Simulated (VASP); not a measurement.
The system is Cr.

```
Cr
1.0
     0.00000    1.81674    1.81674
     1.81674    0.00000    1.81674
     1.81674    1.81674    0.00000
Cr
1
Cartesian
  0.0000 0.0000 0.0000
```

```yaml
Program: VASP 6.6.1
Task: relaxation of cell and atoms
Functional: PBEsol
Potentials_or_basis: VASP PAW PBE potentials, release 64 (Cr_pv)
Cutoff: 600 eV
k_mesh: 15 × 15 × 15
Occupations: fermi-dirac, width 0.1 eV
Spin: no spin polarisation
```

At the start: pressure -10.9 GPa; volume 11.99 Å³/atom.

Question: Where does the relaxation end?

Answer: Over 4 steps the energy falls by 19.3 meV/atom and the volume is 11.45 Å³/atom (-4.5 %); space group Fm-3m (No. 225, to 0.05 Å).

The path:
| step | energy change (eV) | largest force (eV/Å) | pressure (GPa) | volume (Å³) |
| --- | --- | --- | --- | --- |
| 1 | 0.0000 | 0.0000 | -10.86 | 11.99 |
| 2 | 0.0331 | 0.0000 | 22.03 | 10.64 |
| 3 | -0.0193 | 0.0000 | -0.25 | 11.46 |
| 4 | -0.0193 | 0.0000 | -0.01 | 11.45 |

Final structure:
```
Cr
1.0
     0.00000    1.78879    1.78879
     1.78879    0.00000    1.78879
     1.78879    1.78879    0.00000
Cr
1
Direct
  0.00000 0.00000 0.00000
```

Caveat: the PAW data sets were made with another functional, which shifts forces and pressure a little; the run has no spin polarisation.

Run time: the PBEsol cell relaxation behind this needed 2.7 min on one MPI rank of AMD EPYC 7R13. Launch command: `mpirun -np 1 vasp_std > vasp.out`. The host was shared with other jobs.
